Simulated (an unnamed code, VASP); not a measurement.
# WSeS: VASP beside the unnamed code

```
CELL_PARAMETERS angstrom
3.15284 0.00000 0.00000
-1.57642 2.73044 0.00000
0.00000 0.00000 24.32000
ATOMIC_POSITIONS crystal
S 0.00000 0.00000 0.55889
W 0.33333 0.66667 0.62220
Se 0.00000 0.00000 0.69259
```

Alike in both runs: task single point; functional LDA; k mesh 12 × 12 × 1; occupations gaussian, width 0.04 eV; no spin polarisation.

|  | VASP | unnamed code |
| --- | --- | --- |
| version | VASP 6.6.1 | unnamed code |
| potentials or method | VASP PAW LDA potentials, release 64 (S, W_sv, Se), cutoff 400 eV | scalar-relativistic, plane waves, PAW |
| valence electrons in the cell | 26 | 36 |

|  | VASP | unnamed code | unnamed code less VASP |
| --- | --- | --- | --- |
| gap on the k mesh at the Fermi level (eV) | 1.77 | 1.77 | -0.004 |
| least direct gap on the mesh (eV) | 2.04 | 2.04 | -0.006 |
| rms of the force components (eV/Å) | 0.040 | 0.005 | -0.0353 |

LDA's correlation is that of Perdew and Zunger in VASP and of Perdew and Wang (1992) in the unnamed code. Atom by atom the forces differ by 0.044 eV/Å (rms over components). VASP's potentials hold 26 valence electrons a cell and the unnamed code's 36, so a difference there can come from the potentials and not from the codes. The unnamed code's warnings: xc potential rough in thin density.

Spin-orbit coupling is off throughout.

Time and hardware:

- unnamed code: 7 s of wall time on 2 threads of an Intel Xeon Platinum 8259CL (Skylake/Cascade Lake), started by `dft run input.yaml --threads 2 --pin off --max-ram 5120MiB --backend cpu --events-out ev --progress --plain --runs-dir out`.

Each time is that of a single run on a host shared with other jobs, which can slow it. A time includes anything else that the run computed. The unnamed code was a development build.
